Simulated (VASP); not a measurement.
# Cr (Fd-3m) in VASP: notebook

The runs below take Cr through single point, with revPBE.

Everything below comes from runs of VASP 6.6.1. Logs are shortened: lines on timing, memory, paths and dates and some standing lists are left out, and cuts for length are marked.

**1. The cell of the first run**

The structure is cubic, space group Fd-3m (No. 227). Conventional cell: a = 5.139 Å, b = 5.139 Å, c = 5.139 Å, α = 90.00°, β = 90.00°, γ = 90.00°. Within 2.9 Å of Cr (site symmetry -43m) lie 4 Cr at 2.23 Å.

**2. Single point, revPBE**

INCAR

```
PREC = Accurate
ENCUT = 520
EDIFF = 1E-7
ISMEAR = -1
SIGMA = 0.1
LREAL = False
LASPH = True
NELM = 100
ALGO = Normal
ISIF = 2
LWAVE = False
LCHARG = False
GGA = RE
NBANDS = 19
```

KPOINTS

```
Automatic mesh
0
Gamma
  17 17 17
```

POSCAR

```
Cr
1.0
    0.0000000000      2.5696380157      2.5696380157
    2.5696380157      0.0000000000      2.5696380157
    2.5696380157      2.5696380157      0.0000000000
Cr
2
Direct
    0.1250000000      0.1250000000      0.1250000000
    0.8750000000      0.8750000000      0.8750000000
```

Potentials or basis: VASP PAW PBE potentials, release 64 (Cr_pv).

On the command line:

```console
> cat potpaw_PBE.64/Cr_pv/POTCAR > POTCAR
> mpirun -np 1 vasp_std > vasp.out
```

OUTCAR:

```text
PREC = Accurate
   ENCUT = 520
   EDIFF = 1E-7
   ISMEAR = -1
   LREAL = False
   LASPH = True
   NELM = 100
   ISIF = 2
   GGA = RE

 ion  position               nearest neighbor table
   1  0.125  0.125  0.125-   2 2.23   2 2.23   2 2.23   2 2.23
   2  0.875  0.875  0.875-   1 2.23   1 2.23   1 2.23   1 2.23

  LATTYP: Found a face centered cubic cell.
 ALAT       =     5.1392760314

  Lattice vectors:

 A1 = (   0.0000000000,   2.5696380157,   2.5696380157)
 A2 = (   2.5696380157,   0.0000000000,   2.5696380157)
 A3 = (   2.5696380157,   2.5696380157,   0.0000000000)

Analysis of symmetry for initial positions (statically):
=====================================================================
 Subroutine PRICEL returns:
 Original cell was already a primitive cell.

 Routine SETGRP: Setting up the symmetry group for a
 face centered cubic supercell.

 Subroutine GETGRP returns: Found 48 space group operations
 (whereof 12 operations were pure point group operations)
 out of a pool of 48 trial point group operations.

The static configuration has the point symmetry D_3d.
 The point group associated with its full space group is O_h .

Analysis of symmetry for dynamics (positions and initial velocities):
=====================================================================
 Subroutine PRICEL returns:
 Original cell was already a primitive cell.

 Routine SETGRP: Setting up the symmetry group for a
 face centered cubic supercell.

 Subroutine GETGRP returns: Found 48 space group operations
 (whereof 12 operations were pure point group operations)
 out of a pool of 48 trial point group operations.

The dynamic configuration has the point symmetry D_3d.
 The point group associated with its full space group is O_h .

 Subroutine INISYM returns: Found 48 space group operations
 (whereof 12 operations are pure point group operations),
 and found     1 'primitive' translations

----------------------------------------------------------------------------------------

                                     Primitive cell

  volume of cell :      33.9348

  direct lattice vectors                    reciprocal lattice vectors
     0.000000000  2.569638016  2.569638016    -0.194579936  0.194579936  0.194579936
     2.569638016  0.000000000  2.569638016     0.194579936 -0.194579936  0.194579936
     2.569638016  2.569638016  0.000000000     0.194579936  0.194579936 -0.194579936

  length of vectors
     3.634016932  3.634016932  3.634016932     0.337022335  0.337022335  0.337022335

  position of ions in fractional coordinates (direct lattice)
     0.125000000  0.125000000  0.125000000
     0.875000000  0.875000000  0.875000000

  ion indices of the primitive-cell ions
   primitive index   ion index
                 1           1
                 2           2

----------------------------------------------------------------------------------------

 KPOINTS: Automatic mesh

Automatic generation of k-mesh.
 Grid dimensions read from file:
 generate k-points for:   17   17   17

 Generating k-lattice:

  Cartesian coordinates                     Fractional coordinates (reciprocal lattice)
    -0.011445879  0.011445879  0.011445879     0.058823529  0.000000000  0.000000000
     0.011445879 -0.011445879  0.011445879     0.000000000  0.058823529  0.000000000
     0.011445879  0.011445879 -0.011445879     0.000000000  0.000000000  0.058823529

  Length of vectors
     0.019824843  0.019824843  0.019824843

  Shift w.r.t. Gamma in fractional coordinates (k-lattice)
     0.000000000  0.000000000  0.000000000

 Subroutine IBZKPT returns following result:
 ===========================================

 Found    165 irreducible k-points:

 Following reciprocal coordinates:
            Coordinates               Weight
  0.000000  0.000000  0.000000      1.000000
  0.058824  0.000000  0.000000      8.000000
  0.117647  0.000000  0.000000      8.000000
  0.176471  0.000000  0.000000      8.000000
  0.235294  0.000000  0.000000      8.000000
  0.294118  0.000000  0.000000      8.000000
[... 16 lines left out ...]
 -0.176471  0.058824  0.000000     24.000000
 -0.117647  0.058824  0.000000     24.000000
 [... further k-points ...]
   k-points           NKPTS =    165   k-points in BZ     NKDIM =    165   number of bands    NBANDS=     19
   number of dos      NEDOS =    301   number of ions     NIONS =      2
   total plane-waves  NPLWV =  21952
   dimension x,y,z NGX =    28 NGY =   28 NGZ =   28
   dimension x,y,z NGXF=    56 NGYF=   56 NGZF=   56
   ions per type =               2
   NGX,Y,Z   is equivalent  to a cutoff of  12.81, 12.81, 12.81 a.u.
   NGXF,Y,Z  is equivalent  to a cutoff of  25.62, 25.62, 25.62 a.u.
 SYSTEM =  unknown system
   PREC   = accura    normal or accurate (medium, high low for compatibility)
   ISTART =      0    job   : 0-new  1-cont  2-samecut
   ICHARG =      2    charge: 1-file 2-atom 10-const
   ISPIN  =      1    spin polarized calculation?
   LNONCOLLINEAR =      F non collinear calculations
   LSORBIT =      F    spin-orbit coupling
   LASPH  =      T    aspherical Exc in radial PAW
   ENCUT  =  520.0 eV  38.22 Ry    6.18 a.u.   6.76  6.76  6.76*2*pi/ulx,y,z
   NELM   =    100;   NELMIN=  2; NELMDL= -5     # of ELM steps
   EDIFF  = 0.1E-06   stopping-criterion for ELM
   LREAL  =      F    real-space projection
   EDIFFG = 0.1E-05   stopping-criterion for IOM
   NSW    =      0    number of steps for IOM
   IBRION =     -1    ionic relax: 0-MD 1-quasi-New 2-CG
   NFREE  =      0    steps in history (QN), initial steepest desc. (CG)
   ISIF   =      2    stress and relaxation
   ISYM   =      2    0-nonsym 1-usesym 2-fastsym
   POTIM  = 0.5000    time-step for ionic-motion
   TEBEG  =    0.0;   TEEND  =   0.0 temperature during run
   PSTRESS=    0.0 pullay stress
   NELECT =      24.0000    total number of electrons
   NUPDOWN=      -1.0000    fix difference up-down
   EMIN   =  10.00;   EMAX   =-10.00  energy-range for DOS
   EFERMI =   0.00;   METHOD = LEGACY
   ISMEAR =    -1;   SIGMA  =   0.10  broadening in eV -4-tet -1-fermi 0-gaus
   EFERMI_NEDOS =   21; number of points for ismear=-14 and -15
   IALGO  =     38    algorithm
   IMIX   =      4    mixing-type and parameters
     AMIX     =   0.40;   BMIX     =  1.00
     AMIX_MAG =   1.60;   BMIX_MAG =  1.00
  volume/ion in A,a.u.               =      16.97       114.50
  Fermi-wavevector in a.u.,A,eV,Ry     =   1.458579  2.756315 28.945752  2.127453
  Thomas-Fermi vector in A             =   2.575247
   LORBIT       =      0    0 simple, 1 ext, 2 COOP (PROOUT), +10 PAW based schemes
   GGA     = RE    functional components
   LHFCALC =     F    Hartree Fock is set to
   AEXX    =    0.0000 exact exchange contribution
   IVDW    =     0    specifies the selected vdW correction
   LEPSILON=     F    determine dielectric tensor
   LRPA    =     F    only Hartree local field effects (RPA)
 non-spin polarized calculation
  energy-cutoff  :      520.00
  volume of cell :       33.93
 maximum number of plane-waves:       941
   NGX = 13   NGY = 13   NGZ = 13

 number of electron      23.9999987 magnetization

 Free energy of the ion-electron system (eV)
  ---------------------------------------------------
  ext. energy  EPLUGINS =         0.00000000
  ---------------------------------------------------
  free energy    TOTEN  =       -14.01403049 eV

  energy without entropy =      -13.87409703  energy(sigma->0) =      -13.94406376

 E-fermi :   6.0817     XC(G=0): -11.1141

 val. band max:        6.0781104171   @ k =   0.4118   0.1765   0.0588
 cond. band min:       6.0820823513   @ k =  -0.4118   0.4118   0.0000
 fundamental gap:      0.0039719342
 Fermi energy:         6.0817224579

 k-point     1 :       0.0000    0.0000    0.0000
  band No.  band energies     occupation
      1     -36.5969      2.00000
      2     -36.5969      2.00000
      3     -36.5969      2.00000
      4     -35.8493      2.00000
      5     -35.8493      2.00000
      6     -35.8493      2.00000
[... 11 lines left out ...]
     18      14.4650      0.00000
     19      14.4665      0.00000

 k-point     2 :       0.0588    0.0000    0.0000
  band No.  band energies     occupation
      1     -36.6002      2.00000
      2     -36.6002      2.00000
      3     -36.5969      2.00000
      4     -35.8499      2.00000
      5     -35.8458      2.00000
      6     -35.8458      2.00000
[... 11 lines left out ...]
     18      14.4651      0.00000
     19      14.4665      0.00000

 k-point     3 :       0.1176    0.0000    0.0000
  band No.  band energies     occupation
      1     -36.6097      2.00000
      2     -36.6097      2.00000
      3     -36.5970      2.00000
      4     -35.8518      2.00000
      5     -35.8363      2.00000
      6     -35.8363      2.00000
[... 11 lines left out ...]
     18      14.4648      0.00000
     19      14.4664      0.00000

 k-point     4 :       0.1765    0.0000    0.0000
  band No.  band energies     occupation
      1     -36.6236      2.00000
      2     -36.6236      2.00000
      3     -36.5974      2.00000
      4     -35.8545      2.00000
      5     -35.8222      2.00000
      6     -35.8222      2.00000
[... 11 lines left out ...]
     18      14.4649      0.00000
     19      14.4662      0.00000

 k-point     5 :       0.2353    0.0000    0.0000
  band No.  band energies     occupation
      1     -36.6397      2.00000
      2     -36.6397      2.00000
      3     -36.5981      2.00000
      4     -35.8574      2.00000
      5     -35.8058      2.00000
      6     -35.8058      2.00000
[... 11 lines left out ...]
     18      13.9878      0.00000
     19      14.4701      0.00000
[... 334 lines left out ...]
      2     -36.6574      2.00000
      3     -36.5826      2.00000
      4     -35.8757      2.00000
      5     -35.7878      2.00000
      6     -35.7664      2.00000
[... 11 lines left out ...]
     18      12.2750      0.00000
     19      14.4678      0.00000

 k-point    22 :      -0.2353    0.0588    0.0000
  band No.  band energies     occupation
      1     -36.6646      2.00000
      2     -36.6412      2.00000
      3     -36.5846      2.00000
      4     -35.8708      2.00000
      5     -35.8042      2.00000
      6     -35.7825      2.00000
[... 11 lines left out ...]
     18      13.5473      0.00000
     19      14.4688      0.00000

 k-point    23 :      -0.1765    0.0588    0.0000
  band No.  band energies     occupation
      1     -36.6461      2.00000
      2     -36.6252      2.00000
      3     -36.5872      2.00000
      4     -35.8653      2.00000
      5     -35.8204      2.00000
      6     -35.8005      2.00000
[... 11 lines left out ...]
     18      14.4618      0.00000
     19      14.4660      0.00000

 k-point    24 :      -0.1176    0.0588    0.0000
  band No.  band energies     occupation
      1     -36.6277      2.00000
      2     -36.6117      2.00000
      3     -36.5901      2.00000
      4     -35.8597      2.00000
      5     -35.8341      2.00000
      6     -35.8186      2.00000
[... 11 lines left out ...]
     18      14.4646      0.00000
     19      14.4663      0.00000

 [... further k-points ...]

------------------------ aborting loop because EDIFF is reached ----------------------------------------

  FORCE on cell =-STRESS in cart. coord.  units (eV):
  Direction    XX          YY          ZZ          XY          YZ          ZX
  --------------------------------------------------------------------------------------
  -------------------------------------------------------------------------------------
  Total        0.0271401      0.0271401      0.0271401      0.0000000     -0.0000000      0.0000000
  in kB        1.2813765      1.2813765      1.2813765      0.0000000     -0.0000000      0.0000000
  external PRESSURE =       1.2813765 kB  Pullay stress =       0.0000000 kB

 VOLUME and BASIS-vectors are now :
 -----------------------------------------------------------------------------
  energy-cutoff  :      520.00
  volume of cell :       33.93
      direct lattice vectors                 reciprocal lattice vectors
     0.000000000  2.569638016  2.569638016    -0.194579936  0.194579936  0.194579936
     2.569638016  0.000000000  2.569638016     0.194579936 -0.194579936  0.194579936
     2.569638016  2.569638016  0.000000000     0.194579936  0.194579936 -0.194579936

 POSITION                                       TOTAL-FORCE (eV/Angst)
 -----------------------------------------------------------------------------------
      0.64241      0.64241      0.64241        -0.000000     -0.000000     -0.000000
      4.49687      4.49687      4.49687         0.000000      0.000000      0.000000
 -----------------------------------------------------------------------------------
    total drift:                                0.000000     -0.000000     -0.000000

  FREE ENERGIE OF THE ION-ELECTRON SYSTEM (eV)
  ---------------------------------------------------
  free  energy   TOTEN  =       -14.0140304910 eV

  energy  without entropy=      -13.8740970335  energy(sigma->0) =      -13.94406376
```

Run time: 61 s. Hardware: 1 thread of Intel Xeon 6975P-C (Granite Rapids), shared host; peak memory 0.21 GiB.

Results:

```
Free energy            : -14.0140 eV
Pressure               : 0.1 GPa
Band gap on the k mesh : zero (band 12 reaches 6.38 eV, above the bottom of band 13 at 5.80 eV)
```

Levels at points of the mesh, in eV from the Fermi level:
| k point | band 10 | band 11 | band 12 | band 13 | band 14 | band 15 |
| --- | --- | --- | --- | --- | --- | --- |
| (0.00, 0.00, 0.00) | -1.02 | -1.02 | -1.02 | 1.07 | 1.07 | 1.07 |

Caveat: the PAW data sets were made with another functional, which shifts forces and pressure a little; the run has no spin polarisation.

**3. Single point, revPBE, collinear spin, antiferromagnetic start**

This run uses another cell than the first one, of 21.39 Å³/atom, 1.261 times its volume.

INCAR

```
  PREC = Accurate
  ENCUT = 520
  EDIFF = 1E-6
  ISMEAR = -1
  SIGMA = 0.05
  LREAL = F
  LASPH = T
  NELM = 150
  ALGO = Normal
  ISIF = 2
  LWAVE = F
  LCHARG = F
  ISPIN = 2
  MAGMOM = 2.903 -2.903
  LORBIT = 11
  LMAXMIX = 4
  GGA = RE
  NBANDS = 23
```

KPOINTS

```
regular mesh
0
Gamma
  16 16 16
```

POSCAR

```
Cr
1.0
    0.0000000000      2.7760404793      2.7760404793
    2.7760404793      0.0000000000      2.7760404793
    2.7760404793      2.7760404793      0.0000000000
Cr
2
Direct
    0.1250000000      0.1250000000      0.1250000000
    0.8750000000      0.8750000000      0.8750000000
```

Potentials or basis: VASP PAW PBE potentials, release 64 (Cr_pv).

On the command line:

```console
> cat potpaw_PBE.64/Cr_pv/POTCAR > POTCAR
> mpirun -np 1 vasp_std > vasp.out
```

OUTCAR:

```text
PREC = Accurate
   ENCUT = 520
   EDIFF = 1E-6
   ISMEAR = -1
   LREAL = F
   LASPH = T
   NELM = 150
   ISIF = 2
   ISPIN = 2
   LORBIT = 11
   GGA = RE

 ion  position               nearest neighbor table
   1  0.125  0.125  0.125-   2 2.40   2 2.40   2 2.40   2 2.40
   2  0.875  0.875  0.875-   1 2.40   1 2.40   1 2.40   1 2.40

  LATTYP: Found a face centered cubic cell.
 ALAT       =     5.5520809586

  Lattice vectors:

 A1 = (   0.0000000000,   2.7760404793,   2.7760404793)
 A2 = (   2.7760404793,   0.0000000000,   2.7760404793)
 A3 = (   2.7760404793,   2.7760404793,   0.0000000000)

Analysis of symmetry for initial positions (statically):
=====================================================================
 Subroutine PRICEL returns:
 Original cell was already a primitive cell.

 Routine SETGRP: Setting up the symmetry group for a
 face centered cubic supercell.

 Subroutine GETGRP returns: Found 48 space group operations
 (whereof 12 operations were pure point group operations)
[... 825 lines left out ...]
      4     -35.8625      1.00000
      5     -35.8625      1.00000
      6     -35.8625      1.00000
[... 613 lines left out ...]
     22      16.0070      0.00000
     23      16.3432      0.00000

 [... further k-points ...]

------------------------ aborting loop because EDIFF is reached ----------------------------------------

  FORCE on cell =-STRESS in cart. coord.  units (eV):
  Direction    XX          YY          ZZ          XY          YZ          ZX
  --------------------------------------------------------------------------------------
  -------------------------------------------------------------------------------------
  Total        0.0355008      0.0355008      0.0355008     -0.0000000     -0.0000000      0.0000000
  in kB        1.3293564      1.3293564      1.3293564     -0.0000000     -0.0000000      0.0000000
  external PRESSURE =       1.3293564 kB  Pullay stress =       0.0000000 kB

 VOLUME and BASIS-vectors are now :
 -----------------------------------------------------------------------------
  energy-cutoff  :      520.00
  volume of cell :       42.79
      direct lattice vectors                 reciprocal lattice vectors
     0.000000000  2.776040479  2.776040479    -0.180112647  0.180112647  0.180112647
     2.776040479  0.000000000  2.776040479     0.180112647 -0.180112647  0.180112647
     2.776040479  2.776040479  0.000000000     0.180112647  0.180112647 -0.180112647

 POSITION                                       TOTAL-FORCE (eV/Angst)
 -----------------------------------------------------------------------------------
      0.69401      0.69401      0.69401        -0.000000     -0.000000      0.000000
      4.85807      4.85807      4.85807         0.000000      0.000000     -0.000000
 -----------------------------------------------------------------------------------
    total drift:                               -0.000000      0.000000      0.000000

  FREE ENERGIE OF THE ION-ELECTRON SYSTEM (eV)
  ---------------------------------------------------
  free  energy   TOTEN  =       -14.6504616194 eV

  energy  without entropy=      -14.6424493077  energy(sigma->0) =      -14.64645546

 total charge

# of ion       s       p       d       tot
------------------------------------------
    1        0.406   6.113   4.285  10.804
    2        0.406   6.113   4.285  10.804
--------------------------------------------------
tot          0.812  12.226   8.570  21.609

 magnetization (x)

# of ion       s       p       d       tot
------------------------------------------
    1        0.049  -0.046   3.132   3.135
    2       -0.049   0.046  -3.132  -3.135
--------------------------------------------------
tot          0.000   0.000  -0.000  -0.000
```

Run time: 3.9 min. Hardware: 1 thread of Intel Xeon Platinum 8259CL at 2.50GHz (Skylake/Cascade Lake), shared host; peak memory 0.32 GiB.

What came out:

| Item | Value |
| --- | --- |
| Free energy | -14.6505 eV |
| Pressure | 0.1 GPa |
| Band gap on the k mesh | zero (filled and empty bands overlap) |
| Net moment | 0.00 μB per cell |
| Site moments | Cr +3.13, -3.13 μB |
| Valence electrons inside the program's atomic spheres | Cr 10.80 |

Caveat: the PAW data sets were made with another functional, which shifts forces and pressure a little.
